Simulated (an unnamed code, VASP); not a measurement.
# AgBr in VASP and in the unnamed code

```
CELL_PARAMETERS angstrom
-0.02584 2.86689 2.86689
2.86689 -0.02584 2.86689
2.86689 2.86689 -0.02584
ATOMIC_POSITIONS crystal
Ag 0.00000 0.00000 0.00000
Br 0.50000 0.50000 0.50000
```

Change from the starting cell: shear_111 strain -1.3%.

Alike in both runs: task single point; functional PBE; k mesh 8 × 8 × 8; occupations fermi-dirac, width 0.02 eV; no spin polarisation.

|  | VASP | unnamed code |
| --- | --- | --- |
| version | VASP 6.6.1 | unnamed code |
| potentials or method | VASP PAW PBE potentials, release 64 (Ag_sv_GW, Br) | plane waves, PAW |
| plane-wave cutoff (eV) | 630 | 420 |
| valence electrons in the cell | 26 | 26 |

The unnamed code gave:

| Item | Value |
| --- | --- |
| pressure (GPa) | 1.8 |
| traceless stress, the component that is largest in VASP (GPa) | 0.06 |

**Question.** Which values does VASP return?

**Answer.** Pressure (GPa): 1.7; traceless stress, the component that is largest in VASP (GPa): 0.06.

Time and hardware:

|  | VASP | unnamed code |
| --- | --- | --- |
| wall time | not given | 1.8 s |
| run on | 1 core | 4 threads |
| processor | AMD EPYC 7R13 (Zen 3) | Arm Neoverse N1 |
| launch command | `mpirun -np 1 vasp_std > vasp.out` | `dft run input.yaml --threads 4 --pin off --max-ram 3686MiB --backend cpu --events-out ev --progress --plain --runs-dir out` |

Each time is that of a single run on a shared host, so it is rough. A time includes anything else that the run computed. The unnamed code was a development build. These times show the scale of the cost.
